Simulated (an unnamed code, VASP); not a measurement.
One calculation of KNi, two programs

```xyz
2
Lattice="1.6784 -2.4888 0.0000 1.6784 2.4888 0.0000 0.0000 0.0000 4.7934" Properties=species:S:1:pos:R:3 pbc="T T T"
K     1.6784    0.0000    2.3967
Ni    0.0000    0.0000    0.0000
```

Change from the starting cell: volume scaled by 0.96.

Alike in both runs: task single point; functional PBE; k mesh 9 × 9 × 6; occupations fermi-dirac, width 0.05 eV; collinear spin.

|  | VASP | unnamed code |
| --- | --- | --- |
| version | VASP 6.6.1 | unnamed code |
| potentials or method | VASP PAW PBE potentials, release 64 (K_sv, Ni), cutoff 520 eV | all-electron LAPW, scalar-relativistic |

The unnamed code gave:

```
gap on the k mesh at the Fermi level (eV)                     : none
pressure (GPa)                                                : 2.9
traceless stress, the component that is largest in VASP (GPa) : 4.22
net moment per atom (μB)                                      : 0.04
size of the moment on the site where the two differ most (μB) : 0.08
```

Which values does VASP return?

gap on the k mesh at the Fermi level (eV): none; pressure (GPa): 3.2; traceless stress, the component that is largest in VASP (GPa): 4.10; net moment per atom (μB): 0.03; size of the moment on the site where the two differ most (μB): 0.06.

Site moments also hang on the region over which each program counts them. A gap of «none» marks a metal or a gap that the smearing closes. The unnamed code ran all-electron here, and VASP with PAW potentials.

Cost of the runs:

|  | VASP | unnamed code |
| --- | --- | --- |
| wall time | not given | 30 s |
| run on | 1 core | 2 threads |
| processor | Intel Xeon 6975P-C (Granite Rapids) | Arm Neoverse V1 |
| launch command | `mpirun -np 1 vasp_std > vasp.out` | `dft run input.yaml --threads 2 --pin off --max-ram 6144MiB --backend cpu --events-out ev --progress --plain --runs-dir out` |

Each time is that of a single run on a shared host, so it is rough. A run may also have computed things that aren't shown. The unnamed code was a development build.
